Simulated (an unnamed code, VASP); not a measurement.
## TiAl3: VASP beside the unnamed code

INCAR

```
PREC = Accurate ; ENCUT = 520
EDIFF = 1E-6 ; ISMEAR = 0
SIGMA = 0.15 ; LREAL = F
LASPH = T ; NELM = 80
ALGO = Fast ; ISIF = 2
LWAVE = F ; LCHARG = F
GGA = PS ; NBANDS = 18
```

The input KPOINTS:

```
regular mesh
0
Gamma
  18 18 18
```

Contents of POSCAR:

```
TiAl3
1.0
   -1.9077740733      1.9077740733      4.2769968076
    1.9077740733     -1.9077740733      4.2769968076
    1.9077740733      1.9077740733     -4.2769968076
Ti Al
1 3
Direct
    0.0000000000      0.0000000000      0.0000000000
    0.5058452230      0.5058452230      0.0000000000
    0.7500000000      0.2500000000      0.5000000000
    0.2500000000      0.7500000000      0.5000000000
```

Input for the unnamed code:

```yaml
crystal:
  lattice:
    - [-1.9077740733, 1.9077740733, 4.2769968076]
    - [1.9077740733, -1.9077740733, 4.2769968076]
    - [1.9077740733, 1.9077740733, -4.2769968076]
  atoms:
    - { symbol: Ti, position: [0.0, 0.0, 0.0] }
    - { symbol: Al, position: [0.505845223, 0.505845223, 0.0] }
    - { symbol: Al, position: [0.75, 0.25, 0.5] }
    - { symbol: Al, position: [0.25, 0.75, 0.5] }
basis:
  ecutwfc: 420
kpoints:
  mp_grid: { grid: [18, 18, 18] }
hamiltonian:
  xc: pbesol
scf:
  occupations: { method: gaussian, width: 0.15 }
output:
  forces: true
  stress: true
  eigenvalues: true
```

Alike in both runs: task single point; functional PBEsol; k mesh 18 × 18 × 18; occupations gaussian, width 0.15 eV; no spin polarisation.

```csv
,VASP,unnamed code
version,VASP 6.6.1,unnamed code
potentials or method,"VASP PAW PBE potentials, release 64 (Ti_sv, Al)","scalar-relativistic, plane waves, PAW"
plane-wave cutoff (eV),520,420
valence electrons in the cell,21,21
```

|  | VASP | unnamed code | unnamed code less VASP |
| --- | --- | --- | --- |
| gap on the k mesh at the Fermi level (eV) | none | none | - |
| pressure (GPa) | 0.1 | 0.0 | -0.07 |
| traceless stress, the component that is largest in VASP (GPa) | -0.08 | -0.06 | +0.017 |
| rms of the force components (eV/Å) | 0.076 | 0.076 | -0.0004 |

VASP's potentials were made for PBE, not for PBEsol. Atom by atom the forces differ by 0.000 eV/Å (rms over components). A gap of «none» marks a metal or a gap that the smearing closes.

How long it took:

- unnamed code: 27 s of wall time on 1 thread of an Intel Xeon 6975P-C (Granite Rapids), started by `dft run input.yaml --threads 1 --pin off --max-ram 2560MiB --backend cpu --events-out ev --progress --plain --runs-dir out`.

Each run was timed once on a shared host, so it is rough. A time includes anything else that the run computed. The unnamed code was a development build.
